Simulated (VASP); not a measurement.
Set up this calculation in VASP 6.6.1, as the native input.

```
Task                   : single point
Functional             : LDA
Potentials or basis    : VASP PAW LDA potentials, release 64 (Mn_sv, S)
Cutoff                 : 680 eV
k mesh                 : 6 × 6 × 6
Occupations            : gaussian, width 0.05 eV
Spin                   : non-collinear spin, twin_end start, spin-orbit coupling
Starting moments       : [[0.0, -0.0, 4.27], [-0.0, -0.0, 0.22]] μB
Dipole correction      : no
Further INCAR settings : ALGO = Normal; EDIFF = 1e-06; NBANDS = 33
```

The structure of MnS lies in POSCAR:

```
MnS
1.0
    0.0000000000      2.6122498900      2.6122498900
    2.6122498900      0.0000000000      2.6122498900
    2.6122498900      2.6122498900      0.0000000000
Mn S
1 1
Direct
    0.0000000000      0.0000000000      0.0000000000
    0.5000000000      0.5000000000      0.5000000000
```

One way to write it, as run:

INCAR

```
  PREC = Accurate
  ENCUT = 680
  EDIFF = 1E-6
  ISMEAR = 0
  SIGMA = 0.05
  LREAL = False
  LASPH = True
  NELM = 200
  ALGO = Normal
  ISIF = 2
  LWAVE = False
  LCHARG = False
  LNONCOLLINEAR = True
  MAGMOM = 0 0 4.27 0 0 0.22
  LORBIT = 11
  LSORBIT = True
  GGA_COMPAT = False
  LORBMOM = True
  LMAXMIX = 4
  NBANDS = 33
```

KPOINTS

```
Automatic mesh
0
Gamma
  6 6 6
```

Potentials or basis: VASP PAW LDA potentials, release 64 (Mn_sv, S).

Command:

```sh
$ cat potpaw_LDA.64/Mn_sv/POTCAR potpaw_LDA.64/S/POTCAR > POTCAR
$ mpirun -np 1 vasp_ncl > vasp.out
```

Results of the run:

| Quantity | Value |
| --- | --- |
| Pressure | -13.7 GPa |
| Net moment | 4.46 μB per cell |
| Valence electrons inside the program's atomic spheres | Mn 12.80; S 3.68 |

Caveat: the cell stands under tension; a cell with one magnetic atom can't hold antiferromagnetic order, which such compounds often take.

It took 80 s on 1 thread of Intel(R) Xeon(R) 6975P-C (Granite Rapids), with other jobs on the host, peak memory 0.29 GiB.
